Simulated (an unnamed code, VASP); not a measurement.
**SrCd: VASP beside the unnamed code**

INCAR

```
PREC = Accurate
ENCUT = 500
EDIFF = 1E-6
ISMEAR = 0
SIGMA = 0.15
LREAL = F
LASPH = T
NELM = 120
ALGO = Normal
ISIF = 2
LWAVE = F
LCHARG = F
NBANDS = 18
GGA_COMPAT = F
```

Contents of KPOINTS:

```
regular mesh
0
Gamma
  12 12 12
```

The input POSCAR:

```
SrCd
1.0
    4.5281936000      0.0000000000      0.0000000000
    0.0000000000      3.4778064000      0.0000000000
    0.0000000000      0.0000000000      4.0030000000
Sr Cd
1 1
Direct
    0.5000000000      0.5000000000      0.5000000000
    0.0000000000      0.0000000000      0.0000000000
```

Input for the unnamed code:

```yaml
crystal:
  lattice:
    - [4.5281936, 0.0, 0.0]
    - [0.0, 3.4778064, 0.0]
    - [0.0, 0.0, 4.003]
  atoms:
    - { symbol: Sr, position: [0.5, 0.5, 0.5] }
    - { symbol: Cd, position: [0.0, 0.0, 0.0] }
basis:
  ecutwfc: 420
kpoints:
  mp_grid: { grid: [12, 12, 12] }
hamiltonian:
  xc: lda
scf:
  occupations: { method: gaussian, width: 0.15 }
output:
  forces: true
  stress: true
  eigenvalues: true
```

Change from the starting cell: strain +0.1312 x Voigt [1, -1, 0, 0, 0, 0], atoms carried along.

Alike in both runs: task single point; functional LDA; k mesh 12 × 12 × 12; occupations gaussian, width 0.15 eV; no spin polarisation.

|  | VASP | unnamed code |
| --- | --- | --- |
| version | VASP 6.6.1 | unnamed code |
| potentials or method | VASP PAW LDA potentials, release 64 (Sr_sv, Cd) | scalar-relativistic, plane waves, PAW |
| plane-wave cutoff (eV) | 500 | 420 |
| valence electrons in the cell | 22 | 30 |

```tsv
	VASP	unnamed code	unnamed code less VASP
gap on the k mesh at the Fermi level (eV)	none	none	-
pressure (GPa)	-1.7	-1.8	-0.10
traceless stress, the component that is largest in VASP (GPa)	3.39	3.39	+0.002
```

LDA's correlation is that of Perdew and Zunger in VASP and of Perdew and Wang (1992) in the unnamed code. A gap of «none» marks a metal or a gap that the smearing closes. VASP's potentials hold 22 valence electrons a cell and the unnamed code's 30, so a difference there can come from the potentials and not from the codes.
